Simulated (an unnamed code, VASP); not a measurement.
**One calculation of Mn, two programs**

INCAR

```
PREC = Accurate ; ENCUT = 500
EDIFF = 1E-6 ; ISMEAR = -1
SIGMA = 0.1 ; LREAL = False
LASPH = True ; NELM = 200
ALGO = Normal ; ISIF = 2
LWAVE = False ; LCHARG = False
ISPIN = 2 ; MAGMOM = 2.8
LORBIT = 11 ; LMAXMIX = 4
GGA = RP ; NBANDS = 16
GGA_COMPAT = False
```

The input KPOINTS:

```
Automatic mesh
0
Gamma
  10 10 10
```

File POSCAR:

```
Mn
1.0
   -1.5405000000      1.5405000000      1.5405000000
    1.5405000000     -1.5405000000      1.5405000000
    1.5405000000      1.5405000000     -1.5405000000
Mn
1
Direct
    0.0000000000      0.0000000000      0.0000000000
```

Input for the unnamed code:

```yaml
crystal:
  lattice:
    bravais: bcc
    a: 3.081
  space_group: 229
  atoms:
    - { symbol: Mn, position: [0.0, 0.0, 0.0] }
  reduce_to_primitive: true
basis:
  ecutwfc: 510.0
kpoints:
  mp_grid:
    grid: [10, 10, 10]
hamiltonian:
  xc: rpbe
  pseudopotentials:
    kind: paw
magnetization:
  spin_polarized: true
  per_species:
    Mn: 2.8
scf:
  occupations:
    method: fermi_dirac
    width: 0.1
output:
  stress: true
```

Alike in both runs: task single point; functional RPBE; k mesh 10 × 10 × 10; occupations fermi-dirac, width 0.1 eV; collinear spin.

|  | VASP | unnamed code |
| --- | --- | --- |
| version | VASP 6.6.1 | unnamed code |
| potentials or method | VASP PAW PBE potentials, release 64 (Mn_pv), cutoff 500 eV | plane waves, PAW |
| valence electrons in the cell | 13 | 15 |

```tsv
	VASP	unnamed code	unnamed code less VASP
pressure (GPa)	-3.4	-5.7	-2.31
net moment per atom (μB)	3.16	3.05	-0.109
size of the moment on the site where the two differ most (μB)	3.09	2.99	-0.096
```

The net moments are unlike, so the other rows may belong to different states. VASP's potentials were made for PBE, not for RPBE. Site moments also hang on the region over which each program counts them. VASP's potentials hold 13 valence electrons a cell and the unnamed code's 15, so a difference there can come from the potentials and not from the codes.
